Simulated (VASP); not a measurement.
Here is a VASP 6.6.1 calculation.

INCAR

```
PREC = Accurate
ENCUT = 520
EDIFF = 1E-6
ISMEAR = -1
SIGMA = 0.1
LREAL = F
LASPH = T
NELM = 100
ALGO = Normal
ISIF = 2
LWAVE = F
LCHARG = T
GGA = PE
LELF = T
LVHAR = T
NBANDS = 16
```

KPOINTS

```
Automatic mesh
0
Gamma
  24 24 13
```

POSCAR

```
Co
1.0
    2.4583938885      0.0000000000      0.0000000000
   -1.2291969442      2.1290315600      0.0000000000
    0.0000000000      0.0000000000      3.9606905031
Co
2
Direct
    0.3333333333      0.6666666667      0.2500000000
    0.6666666667      0.3333333333      0.7500000000
```

Potentials or basis: VASP PAW PBE potentials, release 64 (Co).

Run with:

```bash
$ cat potpaw_PBE.64/Co/POTCAR > POTCAR
$ mpirun -np 1 vasp_std > vasp.out
```

(1) Estimate the pressure.

(2) Estimate the band gap on the k mesh.

Answers

(1) -0.5 GPa.

(2) zero (band 9 reaches 11.23 eV, above the bottom of band 10 at 9.70 eV).

Caveat: the run has no spin polarisation.

The PBE single point behind this (2 atoms in its input) took 40 s on one MPI rank of Intel Xeon 6975P-C (Granite Rapids). The host was shared with other jobs, which can slow a run.
